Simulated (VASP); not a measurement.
# PbSe in VASP: further runs, part 2 of 2

VASP 6.6.1. Earlier steps stand in the parts before.

## 5. Single point, r2SCAN

This run uses another cell than the first one, of 29.47 Å³/atom.

File POSCAR:

```
PbSe
1.0
    0.0308899479      3.0889947910      3.0889947910
    3.1198847389      0.0000000000      3.1198847389
    3.0889947910      3.0889947910      0.0308899479
Pb Se
1 1
Direct
    0.5000000000      0.5000000000      0.5000000000
    0.0000000000      0.0000000000      0.0000000000
```

File INCAR.step1:

```
SYSTEM = PbSe
PREC = Accurate
ENCUT = 520
ISMEAR = 0
SIGMA = 0.05
LREAL = .False.
LASPH = .True.
NELM = 100
NBANDS = 17
GGA = PE
ALGO = Normal
EDIFF = 1E-4
LWAVE = .True.
LCHARG = .False.
```

File INCAR.step2:

```
SYSTEM = PbSe
PREC = Accurate
ENCUT = 520
EDIFF = 1E-6
ISMEAR = 0
SIGMA = 0.05
LREAL = .False.
LASPH = .True.
NELM = 100
ALGO = Normal
ISIF = 2
LWAVE = .False.
LCHARG = .False.
METAGGA = R2SCAN
LMIXTAU = .True.
NBANDS = 17
ISTART = 1
```

File KPOINTS:

```
Automatic mesh
0
Gamma
  10 10 10
  0 0 0
```

Potentials or basis: VASP PAW PBE potentials, release 64 (Pb_d, Se).

Command:

```bash
cat potpaw_PBE.64/Pb_d/POTCAR potpaw_PBE.64/Se/POTCAR > POTCAR
cp INCAR.step1 INCAR
mpirun -np 1 vasp_std > vasp.out
cp INCAR.step2 INCAR
mpirun -np 1 vasp_std > vasp.out
```

OUTCAR:

```text
SYSTEM = PbSe
   PREC = Accurate
   ENCUT = 520
   EDIFF = 1E-6
   ISMEAR = 0
   LREAL = .False.
   LASPH = .True.
   NELM = 100
   ISIF = 2
   METAGGA = R2SCAN
   ISTART = 1

 ion  position               nearest neighbor table
   1  0.500  0.500  0.500-   2 3.09   2 3.09   2 3.09   2 3.09   2 3.09   2 3.09
   2  0.000  0.000  0.000-   1 3.09   1 3.09   1 3.09   1 3.09   1 3.09   1 3.09

  LATTYP: Found a body centered orthorhombic cell.
 ALAT       =     4.3248133443
 B/A-ratio  =     1.0202020202
 C/A-ratio  =     1.4284985478

  Lattice vectors:

 A1 = (   0.0308899479,  -3.0889947910,   3.0889947910)
 A2 = (  -0.0308899479,  -3.0889947910,  -3.0889947910)
 A3 = (   3.0889947910,   3.0889947910,   0.0308899479)

Analysis of symmetry for initial positions (statically):
=====================================================================
 Subroutine PRICEL returns:
 Original cell was already a primitive cell.

 Routine SETGRP: Setting up the symmetry group for a
 body centered orthorhombic supercell.

 Subroutine GETGRP returns: Found  8 space group operations
 (whereof  8 operations were pure point group operations)
 out of a pool of  8 trial point group operations.

The static configuration has the point symmetry D_2h.

Analysis of symmetry for dynamics (positions and initial velocities):
=====================================================================
 Subroutine PRICEL returns:
 Original cell was already a primitive cell.

 Routine SETGRP: Setting up the symmetry group for a
 body centered orthorhombic supercell.

 Subroutine GETGRP returns: Found  8 space group operations
 (whereof  8 operations were pure point group operations)
 out of a pool of  8 trial point group operations.

The dynamic configuration has the point symmetry D_2h.

 Subroutine INISYM returns: Found  8 space group operations
 (whereof  8 operations are pure point group operations),
 and found     1 'primitive' translations

----------------------------------------------------------------------------------------

                                     Primitive cell

  volume of cell :      58.9438

  direct lattice vectors                    reciprocal lattice vectors
     0.030889948  3.088994791  3.088994791    -0.163499954  0.161864954  0.163499954
     3.119884739  0.000000000  3.119884739     0.160262331 -0.161864954  0.160262331
     3.088994791  3.088994791  0.030889948     0.163499954  0.161864954 -0.163499954

  length of vectors
     4.368607539  4.412183311  4.368607539     0.282249416  0.278510848  0.282249416

  position of ions in fractional coordinates (direct lattice)
     0.500000000  0.500000000  0.500000000
     0.000000000  0.000000000  0.000000000

  ion indices of the primitive-cell ions
   primitive index   ion index
                 1           1
                 2           2

----------------------------------------------------------------------------------------

 KPOINTS: Automatic mesh

Automatic generation of k-mesh.
 Grid dimensions read from file:
 generate k-points for:   10   10   10

 Generating k-lattice:

  Cartesian coordinates                     Fractional coordinates (reciprocal lattice)
    -0.016349995  0.016186495  0.016349995     0.100000000  0.000000000 -0.000000000
     0.016026233 -0.016186495  0.016026233     0.000000000  0.100000000  0.000000000
     0.016349995  0.016186495 -0.016349995     0.000000000  0.000000000  0.100000000

  Length of vectors
     0.028224942  0.027851085  0.028224942

  Shift w.r.t. Gamma in fractional coordinates (k-lattice)
     0.000000000  0.000000000  0.000000000

 Subroutine IBZKPT returns following result:
 ===========================================

 Found    171 irreducible k-points:

 Following reciprocal coordinates:
            Coordinates               Weight
  0.000000  0.000000  0.000000      1.000000
  0.100000  0.000000 -0.000000      4.000000
  0.200000  0.000000 -0.000000      4.000000
  0.300000  0.000000 -0.000000      4.000000
  0.400000  0.000000 -0.000000      4.000000
  0.500000  0.000000  0.000000      2.000000
[... 16 lines left out ...]
 -0.400000  0.200000  0.000000      8.000000
 -0.300000  0.200000  0.000000      8.000000
 [... further k-points ...]
   k-points           NKPTS =    171   k-points in BZ     NKDIM =    171   number of bands    NBANDS=     17
   number of dos      NEDOS =    301   number of ions     NIONS =      2
   total plane-waves  NPLWV =  36864
   dimension x,y,z NGX =    32 NGY =   36 NGZ =   32
   dimension x,y,z NGXF=    64 NGYF=   72 NGZF=   64
   ions per type =               1   1
   NGX,Y,Z   is equivalent  to a cutoff of  12.18, 13.56, 12.18 a.u.
   NGXF,Y,Z  is equivalent  to a cutoff of  24.35, 27.13, 24.35 a.u.
 SYSTEM =  PbSe
   PREC   = accura    normal or accurate (medium, high low for compatibility)
   ISTART =      1    job   : 0-new  1-cont  2-samecut
   ICHARG =      0    charge: 1-file 2-atom 10-const
   ISPIN  =      1    spin polarized calculation?
   LNONCOLLINEAR =      F non collinear calculations
   LSORBIT =      F    spin-orbit coupling
   LASPH  =      T    aspherical Exc in radial PAW
   ENCUT  =  520.0 eV  38.22 Ry    6.18 a.u.   8.12  8.20  8.12*2*pi/ulx,y,z
   NELM   =    100;   NELMIN=  2; NELMDL=  0     # of ELM steps
   EDIFF  = 0.1E-05   stopping-criterion for ELM
   LREAL  =      F    real-space projection
   EDIFFG = 0.1E-04   stopping-criterion for IOM
   NSW    =      0    number of steps for IOM
   IBRION =     -1    ionic relax: 0-MD 1-quasi-New 2-CG
   NFREE  =      0    steps in history (QN), initial steepest desc. (CG)
   ISIF   =      2    stress and relaxation
   ISYM   =      2    0-nonsym 1-usesym 2-fastsym
   POTIM  = 0.5000    time-step for ionic-motion
   TEBEG  =    0.0;   TEEND  =   0.0 temperature during run
   PSTRESS=    0.0 pullay stress
   NELECT =      20.0000    total number of electrons
   NUPDOWN=      -1.0000    fix difference up-down
   EMIN   =  10.00;   EMAX   =-10.00  energy-range for DOS
   EFERMI =   0.00;   METHOD = LEGACY
   ISMEAR =     0;   SIGMA  =   0.05  broadening in eV -4-tet -1-fermi 0-gaus
   EFERMI_NEDOS =   21; number of points for ismear=-14 and -15
   IALGO  =     38    algorithm
   IMIX   =      4    mixing-type and parameters
     AMIX     =   0.40;   BMIX     =  1.00
     AMIX_MAG =   1.60;   BMIX_MAG =  1.00
  volume/ion in A,a.u.               =      29.47       198.89
  Fermi-wavevector in a.u.,A,eV,Ry     =   1.141841  2.157766 17.739274  1.303800
  Thomas-Fermi vector in A             =   2.278540
   LORBIT       =      0    0 simple, 1 ext, 2 COOP (PROOUT), +10 PAW based schemes
   METAGGA = R2SCAN    functional components
   LHFCALC =     F    Hartree Fock is set to
   AEXX    =    0.0000 exact exchange contribution
   IVDW    =     0    specifies the selected vdW correction
   LEPSILON=     F    determine dielectric tensor
   LRPA    =     F    only Hartree local field effects (RPA)
 non-spin polarized calculation
 Gauss-broadening in eV      SIGMA  =   0.05
  energy-cutoff  :      520.00
  volume of cell :       58.94
 maximum number of plane-waves:      1602
   NGX = 17   NGY = 17   NGZ = 17

 number of electron      19.9999999 magnetization

 Free energy of the ion-electron system (eV)
  ---------------------------------------------------
  ext. energy  EPLUGINS =         0.00000000
  ---------------------------------------------------
  free energy    TOTEN  =       -71.93761920 eV

  energy without entropy =      -71.93761920  energy(sigma->0) =      -71.93761920

 E-fermi :   4.8065     XC(G=0):  -9.9319

 val. band max:        4.5961569614   @ k =  -0.0000   0.5000   0.0000
 cond. band min:       5.1701387948   @ k =   0.5000   0.0000   0.0000
 fundamental gap:      0.5739818334
 Fermi energy:         4.8064539718

 k-point     1 :       0.0000    0.0000    0.0000
  band No.  band energies     occupation
      1     -12.8516      2.00000
      2     -12.8498      2.00000
      3     -12.8475      2.00000
      4     -12.8439      2.00000
      5     -12.8412      2.00000
      6      -9.3327      2.00000
[... 9 lines left out ...]
     16      11.7269      0.00000
     17      13.3101      0.00000
[... 441 lines left out ...]
 k-point    24 :      -0.3000    0.2000    0.0000
  band No.  band energies     occupation
      1     -12.8798      2.00000
      2     -12.8589      2.00000
      3     -12.8408      2.00000
      4     -12.8282      2.00000
      5     -12.8253      2.00000
      6      -8.3325      2.00000
[... 9 lines left out ...]
     16      14.6698      0.00000
     17      15.9745      0.00000

 [... further k-points ...]

------------------------ aborting loop because EDIFF is reached ----------------------------------------

  FORCE on cell =-STRESS in cart. coord.  units (eV):
  Direction    XX          YY          ZZ          XY          YZ          ZX
  --------------------------------------------------------------------------------------
  -------------------------------------------------------------------------------------
  Total        0.0068191      0.0030271      0.0068191      0.0000000      0.0000000     -0.1347108
  in kB        0.1853539      0.0822803      0.1853539      0.0000000      0.0000000     -3.6616329
  external PRESSURE =       0.1509960 kB  Pullay stress =       0.0000000 kB

 VOLUME and BASIS-vectors are now :
 -----------------------------------------------------------------------------
  energy-cutoff  :      520.00
  volume of cell :       58.94
      direct lattice vectors                 reciprocal lattice vectors
     0.030889948  3.088994791  3.088994791    -0.163499954  0.161864954  0.163499954
     3.119884739  0.000000000  3.119884739     0.160262331 -0.161864954  0.160262331
     3.088994791  3.088994791  0.030889948     0.163499954  0.161864954 -0.163499954

 POSITION                                       TOTAL-FORCE (eV/Angst)
 -----------------------------------------------------------------------------------
      3.11988      3.08899      3.11988        -0.000000      0.000000      0.000000
      0.00000      0.00000      0.00000         0.000000     -0.000000     -0.000000
 -----------------------------------------------------------------------------------
    total drift:                                0.000000     -0.000000      0.000000

  FREE ENERGIE OF THE ION-ELECTRON SYSTEM (eV)
  ---------------------------------------------------
  free  energy   TOTEN  =       -71.9376191966 eV

  energy  without entropy=      -71.9376191966  energy(sigma->0) =      -71.93761920
```

Run time: 3.4 min. Hardware: 1 thread of Intel Xeon 6975P-C (Granite Rapids), shared host; peak memory 0.32 GiB.

Results:

| Quantity | Value |
| --- | --- |
| Free energy | -71.9376 eV |
| Pressure | 0.0 GPa |
| Band gap on the k mesh | 0.57 eV (least direct gap 0.66 eV) |

Caveat: the PAW data sets were made with another functional, which shifts forces and pressure a little; spin-orbit coupling is left out, which moves the levels of the heavy elements. A k mesh can miss the band edges.

## 6. Summary

```tsv
cell	gap on the mesh (eV)	pressure (GPa)
a = 4.397 Å, angles 60.0°, 2 atoms	0.73	-1.0
a = 4.426 Å, angles 60.0°, 2 atoms	0.79	-1.9
a = 4.468 Å, angles 60.0°, 2 atoms	0.86	-3.0
a = 4.369, b = 4.412 Å, angles 59.7, 59.3, 59.7°, 2 atoms	0.57	0.0
```

Alike in all rows: task single point; level r2SCAN; potentials or basis VASP PAW PBE potentials, release 64 (Pb_d, Se); no spin polarisation; k mesh 10 × 10 × 10; cutoff (eV) 520; smearing gaussian 0.05 eV.

Caveats: the PAW data sets were made with another functional, which shifts forces and pressure a little; spin-orbit coupling is left out, which moves the levels of the heavy elements; the cell stands under tension (at least some runs).

Total energies depend on the potentials used, so only differences within one code and one set of settings carry meaning.
